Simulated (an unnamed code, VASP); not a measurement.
**Two plane-wave programs on SnSe2**

```
CELL_PARAMETERS angstrom
-3.83905 0.00000 0.00000
-1.91952 -3.32471 0.00000
0.00000 0.00000 12.27326
ATOMIC_POSITIONS crystal
Sn 0.00000 0.00000 0.73472
Sn 0.00000 0.00000 0.24491
Se 0.33333 0.33333 0.86460
Se 0.33333 0.33333 0.37478
Se 0.66667 0.66667 0.11503
Se 0.66667 0.66667 0.60485
```

Alike in both runs: task single point; functional PBE; dispersion D3(BJ); k mesh 10 × 10 × 3; occupations gaussian, width 0.03 eV; no spin polarisation.

|  | VASP | unnamed code |
| --- | --- | --- |
| version | VASP 6.6.1 | unnamed code |
| potentials or method | VASP PAW PBE potentials, release 64 (Sn_d, Se) | scalar-relativistic, plane waves, PAW |
| plane-wave cutoff (eV) | 520 | 420 |
| valence electrons in the cell | 52 | 92 |

```csv
,VASP,unnamed code,unnamed code less VASP
gap on the k mesh at the Fermi level (eV),0.52,0.53,+0.004
least direct gap on the mesh (eV),0.89,0.89,+0.002
pressure (GPa),-0.2,-0.2,-0.06
"traceless stress, the component that is largest in VASP (GPa)",-0.10,-0.11,-0.008
rms of the force components (eV/Å),0.024,0.018,-0.0051
```

Atom by atom the forces differ by 0.006 eV/Å (rms over components). VASP's potentials hold 52 valence electrons a cell and the unnamed code's 92, so a difference there can come from the potentials and not from the codes.

Run times:

|  | VASP | unnamed code |
| --- | --- | --- |
| wall time | not given | 13 s |
| run on | 1 core | 2 threads |
| processor | Intel Xeon 6975P-C (Granite Rapids) | Intel Xeon Platinum 8259CL (Skylake/Cascade Lake) |
| launch command | `mpirun -np 1 vasp_std > vasp.out` | `dft run input.yaml --threads 2 --pin off --max-ram 5120MiB --backend cpu --events-out ev --progress --plain --runs-dir out` |

Each run was timed once on a shared host, so it is rough. A time includes anything else that the run computed. The unnamed code was a development build. These times show the scale of the cost.
